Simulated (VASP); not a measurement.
A run of VASP 6.6.1:

File INCAR:

```
SYSTEM = Ga
PREC     = Accurate       ! precision mode
ENCUT    = 520            ! plane-wave cutoff, eV
EDIFF    = 1E-6           ! SCF threshold, eV
ISMEAR   = -1             ! smearing method
SIGMA    = 0.15           ! smearing width, eV
LREAL    = .False.        ! projectors in reciprocal space
LASPH    = .True.         ! aspherical terms in the spheres
NELM     = 60             ! most SCF steps
ALGO     = Fast           ! electronic algorithm
ISIF     = 2              ! what is computed and relaxed
LWAVE    = .False.        ! write WAVECAR
LCHARG   = .True.         ! write CHGCAR
GGA      = PE             ! functional
LELF     = .True.         ! ELF
LVHAR    = .True.       
NBANDS   = 20             ! bands
```

KPOINTS

```
regular mesh
0
Gamma
  24 24 12
  0 0 0
```

The input POSCAR:

```
Ga
1.0
    2.9851746802     -0.0000000029      0.0000000000
   -1.4925873376      2.5852371092      0.0000000000
    0.0000000000      0.0000000000      4.9510999238
Ga
2
Direct
    0.6666666667      0.3333333333      0.2499998397
    0.3333333333      0.6666666667      0.7500001603
```

Potentials or basis: VASP PAW PBE potentials, release 64 (Ga_d).

Command:

```bash
$ cat potpaw_PBE.64/Ga_d/POTCAR > POTCAR
$ mpirun -np 1 vasp_std > vasp.out
```

Hardware: 1 thread of Intel(R) Xeon(R) Platinum 8488C (Sapphire Rapids), with other jobs on the host.

Question: How long does it take, and how much memory?

Answer: Wall time 2.8 min on 1 thread of Intel(R) Xeon(R) Platinum 8488C (Sapphire Rapids), on a shared host, peak memory 0.35 GiB. Counts: scf iterations 12, k points 427.
